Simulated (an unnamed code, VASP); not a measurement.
# Si2W in VASP and in the unnamed code

The input INCAR:

```
SYSTEM = Si2W
ALGO = Normal ; EDIFF = 1E-7
ENCUT = 520 ; GGA = PE
ISIF = 2 ; ISMEAR = 0
LASPH = .True. ; LCHARG = .False.
LREAL = .False. ; LWAVE = .False.
NBANDS = 31 ; NELM = 80
PREC = Accurate ; SIGMA = 0.2
```

The input KPOINTS:

```
k-points
0
Gamma
  8 4 4
  0 0 0
```

The input POSCAR:

```
Si2W
1.0
    2.9523570846      0.0000000000      0.0000000000
    0.0000000000      5.1136324726      0.0000000000
    0.0000000000      0.0000000000      5.8534573765
Si W
4 2
Direct
    0.5000000000      0.1666666667      0.6696370143
    0.0000000000      0.6666666667      0.6696370143
    0.0000000000      0.3333333333      0.3303629857
    0.5000000000      0.8333333333      0.3303629857
    0.0000000000      0.0000000000      0.0000000000
    0.5000000000      0.5000000000      1.0000000000
```

Input for the unnamed code:

```yaml
crystal:
  lattice:
    - [2.9523570846, 0.0, 0.0]
    - [0.0, 5.1136324726, 0.0]
    - [0.0, 0.0, 5.8534573765]
  atoms:
    - { symbol: Si, position: [0.5, 0.1666666667, 0.6696370143] }
    - { symbol: Si, position: [0.0, 0.6666666667, 0.6696370143] }
    - { symbol: Si, position: [0.0, 0.3333333333, 0.3303629857] }
    - { symbol: Si, position: [0.5, 0.8333333333, 0.3303629857] }
    - { symbol: W, position: [0.0, 0.0, 0.0] }
    - { symbol: W, position: [0.5, 0.5, 1.0] }
basis:
  ecutwfc: 420
kpoints:
  mp_grid: { grid: [8, 4, 4] }
hamiltonian:
  xc: pbe
scf:
  occupations: { method: gaussian, width: 0.2 }
  lower_state_search: "off"
output:
  forces: true
  stress: true
  eigenvalues: true
```

Alike in both runs: task single point; functional PBE; k mesh 8 × 4 × 4; occupations gaussian, width 0.2 eV; no spin polarisation.

|  | VASP | unnamed code |
| --- | --- | --- |
| version | VASP 6.6.1 | unnamed code |
| potentials or method | VASP PAW PBE potentials, release 64 (Si, W_sv) | scalar-relativistic, plane waves, PAW |
| plane-wave cutoff (eV) | 520 | 420 |
| valence electrons in the cell | 44 | 44 |

```csv
,VASP,unnamed code,unnamed code less VASP
gap on the k mesh at the Fermi level (eV),none,none,-
pressure (GPa),0.1,0.0,-0.11
"traceless stress, the component that is largest in VASP (GPa)",-0.29,-0.31,-0.016
rms of the force components (eV/Å),0.007,0.013,+0.0067
```

Atom by atom the forces differ by 0.009 eV/Å (rms over components). A gap of «none» marks a metal or a gap that the smearing closes.

Spin-orbit coupling is off throughout.

Time and hardware:

- unnamed code: 13 s of wall time on 1 thread of an Intel Xeon at 2.5 GHz (Skylake/Cascade Lake), started by `dft run input.yaml --threads 1 --pin off --max-ram 2560MiB --backend cpu --events-out ev --progress --plain --runs-dir out`.

Each time is that of a single run on a host shared with other jobs, which can slow it. A time includes anything else that the run computed. The unnamed code was a development build. These times show the scale of the cost.
